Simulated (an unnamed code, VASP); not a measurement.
# RbBr in VASP and in the unnamed code

```
CELL_PARAMETERS angstrom
-0.06855 3.39323 3.39323
3.39323 -0.06855 3.39323
3.39323 3.39323 -0.06855
ATOMIC_POSITIONS crystal
Rb 0.00000 0.00000 0.00000
Br 0.50000 0.50000 0.50000
```

Change from the starting cell: equal xy, yz and zx shear strains of -2 %, crystal datasets.

Alike in both runs: task electric field gradients; functional PBEsol; k mesh 7 × 7 × 7; occupations fermi-dirac, width 0.03 eV; no spin polarisation.

|  | VASP | unnamed code |
| --- | --- | --- |
| version | VASP 6.6.1 | unnamed code |
| potentials or method | VASP PAW PBE potentials, release 64 (Rb_sv, Br), cutoff 520 eV | all-electron PAW with datasets made for the crystal, scalar-relativistic |

VASP gave:

```
gap on the k mesh at the Fermi level (eV)                     : 4.18
pressure (GPa)                                                : 0.0
traceless stress, the component that is largest in VASP (GPa) : 0.08
size of Vzz on the site where it differs most (V/Å²)          : 3.6
```

Which values does the unnamed code return?

gap on the k mesh at the Fermi level (eV): 4.18; pressure (GPa): -0.1; traceless stress, the component that is largest in VASP (GPa): 0.08; size of Vzz on the site where it differs most (V/Å²): 4.4.

VASP's potentials were made for PBE, not for PBEsol. The unnamed code ran all-electron here, and VASP with PAW potentials.

Time and hardware:

- unnamed code: 4.6 s of wall time on 1 thread of an Arm Neoverse V2, started by `dft run input.yaml --threads 1 --pin off --max-ram 3072MiB --backend cpu --events-out ev --progress --plain --runs-dir out`.

Each run was timed once on a shared host, so it is rough. A run may also have computed things that aren't shown. The unnamed code was a development build.
